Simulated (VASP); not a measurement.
Here is a VASP 6.6.1 calculation.

POSCAR

```
WSe2
1.0
    3.3144224108      0.0000000000      0.0000000000
   -1.6572112054      2.8703740066      0.0000000000
    0.0000000000      0.0000000000     31.2377754424
W Se
1 2
Direct
    0.3333333333      0.6666666667      0.2881127056
    0.6666666667      0.3333333333      0.3412818173
    0.6666666667      0.3333333333      0.2349435939
```

Contents of INCAR.step1:

```
PREC     = Accurate       # precision mode
ENCUT    = 520            # plane-wave cutoff, eV
ISMEAR   = 0              # smearing method
SIGMA    = 0.01           # smearing width, eV
LREAL    = False          # projectors in reciprocal space
LASPH    = True           # aspherical terms in the spheres
NELM     = 100            # most SCF steps
LDIPOL   = True         
IDIPOL   = 3            
DIPOL    = 0.5 0.5 0.288
NBANDS   = 20             # bands
GGA      = PE             # functional
ALGO     = Normal         # electronic algorithm
EDIFF    = 1E-4           # SCF threshold, eV
LWAVE    = True           # write WAVECAR
LCHARG   = False          # write CHGCAR
```

INCAR.step2

```
PREC     = Accurate       # precision mode
ENCUT    = 520            # plane-wave cutoff, eV
EDIFF    = 1E-6           # SCF threshold, eV
ISMEAR   = 0              # smearing method
SIGMA    = 0.01           # smearing width, eV
LREAL    = False          # projectors in reciprocal space
LASPH    = True           # aspherical terms in the spheres
NELM     = 100            # most SCF steps
ALGO     = Normal         # electronic algorithm
ISIF     = 2              # what is computed and relaxed
LWAVE    = False          # write WAVECAR
LCHARG   = False          # write CHGCAR
LDIPOL   = True         
IDIPOL   = 3            
DIPOL    = 0.5 0.5 0.288
METAGGA  = R2SCAN         # meta-GGA
LMIXTAU  = True         
NBANDS   = 20             # bands
ISTART   = 1
```

Contents of KPOINTS:

```
regular mesh
0
Gamma
  12 12 1
```

Potentials or basis: VASP PAW PBE potentials, release 64 (W_sv, Se).

Launch:

```bash
$ cat potpaw_PBE.64/W_sv/POTCAR potpaw_PBE.64/Se/POTCAR > POTCAR
$ cp INCAR.step1 INCAR
$ mpirun -np 1 vasp_std > vasp.out
$ cp INCAR.step2 INCAR
$ mpirun -np 1 vasp_std > vasp.out
```

Task: Estimate the largest force.

Result: 0.045 eV/Å.

Task: What does it give for the band gap on the k mesh?

Result: 1.64 eV.

Forces on the atoms (eV/Å):
```
W    0.000  0.000  0.000
Se   0.000  0.000  0.045
Se   0.000  0.000 -0.045
```

Caveat: the PAW data sets were made with another functional, which shifts forces and pressure a little; spin-orbit coupling is left out, which moves the levels of the heavy elements.

Run time: the r2SCAN single point behind this (3 atoms in its input) took 11 min on one MPI rank of Intel Xeon Platinum 8259CL (Skylake/Cascade Lake). The host was shared with other jobs.
